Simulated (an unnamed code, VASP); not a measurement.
**One calculation of BN, two programs**

File INCAR:

```
SYSTEM = BN
ALGO     = Normal         ! electronic algorithm
EDIFF    = 1E-6           ! SCF threshold, eV
ENCUT    = 600            ! plane-wave cutoff, eV
GGA      = CA             ! functional
GGA_COMPAT= .FALSE.      
ISIF     = 2              ! what is computed and relaxed
ISMEAR   = 0              ! smearing method
LASPH    = .TRUE.         ! aspherical terms in the spheres
LCHARG   = .TRUE.         ! write CHGCAR
LELF     = .TRUE.         ! ELF
LREAL    = .FALSE.        ! projectors in reciprocal space
LVHAR    = .TRUE.       
LWAVE    = .FALSE.        ! write WAVECAR
NBANDS   = 11             ! bands
NELM     = 120            ! most SCF steps
PREC     = Accurate       ! precision mode
SIGMA    = 0.05           ! smearing width, eV
```

Contents of KPOINTS:

```
k-points
0
G
  12 12 12
  0 0 0
```

The input POSCAR:

```
BN
1.0
    0.0000000000      1.7879445367      1.7879445367
    1.7879445367      0.0000000000      1.7879445367
    1.8877118419      1.8877118419     -0.0997673051
B N
1 1
Direct
    0.0000000000      0.0000000000      0.0000000000
    0.7500000000      0.7500000000      0.7500000000
```

Input for the unnamed code:

```yaml
crystal:
  lattice:
    - [0.0, 1.7879445367, 1.7879445367]
    - [1.7879445367, 0.0, 1.7879445367]
    - [1.8877118419, 1.8877118419, -0.0997673051]
  atoms:
    - { symbol: B, position: [0.0, 0.0, 0.0] }
    - { symbol: "N", position: [0.75, 0.75, 0.75] }
basis:
  ecutwfc: 520.0
kpoints:
  mp_grid: { grid: [12, 12, 12] }
hamiltonian:
  xc: lda
  pseudopotentials: { kind: paw, paw: { folder: soft_1 } }
scf:
  occupations: { method: gaussian, width: 0.05 }
output:
  forces: true
  stress: true
  eigenvalues: true
```

Alike in both runs: task single point; functional LDA; k mesh 12 × 12 × 12; occupations gaussian, width 0.05 eV; no spin polarisation.

|  | VASP | unnamed code |
| --- | --- | --- |
| version | VASP 6.6.1 | unnamed code |
| potentials or method | VASP PAW LDA potentials, release 64 (B, N) | scalar-relativistic, plane waves, PAW |
| plane-wave cutoff (eV) | 600 | 520 |
| valence electrons in the cell | 8 | 8 |

The unnamed code gave:

* gap on the k mesh at the Fermi level (eV): 4.01
* least direct gap on the mesh (eV): 6.13
* pressure (GPa): -24.1
* traceless stress, the component that is largest in VASP (GPa): -20.18
* rms of the force components (eV/Å): 0.207

Q: What did VASP give for the same quantities?

A: gap on the k mesh at the Fermi level (eV): 4.00; least direct gap on the mesh (eV): 6.13; pressure (GPa): -23.5; traceless stress, the component that is largest in VASP (GPa): -20.31; rms of the force components (eV/Å): 0.197.

The unnamed code warns that its potentials were made for another functional, while VASP's fit it. LDA's correlation is that of Perdew and Zunger in VASP and of Perdew and Wang (1992) in the unnamed code. Atom by atom the forces differ by 0.010 eV/Å (rms over components).

Run times:

|  | unnamed code | VASP |
| --- | --- | --- |
| wall time | 5.6 s | not given |
| run on | 1 thread | 1 core |
| processor | Arm Neoverse N1 | Intel Xeon Platinum 8375C (Ice Lake) |
| launch command | `dft run input.yaml --threads 1 --pin off --max-ram 2048MiB --backend cpu --events-out ev --progress --plain --runs-dir out` | `mpirun -np 1 vasp_std > vasp.out` |

Each time is that of a single run on a host shared with other jobs, which can slow it. A time includes anything else that the run computed. The unnamed code was a development build.
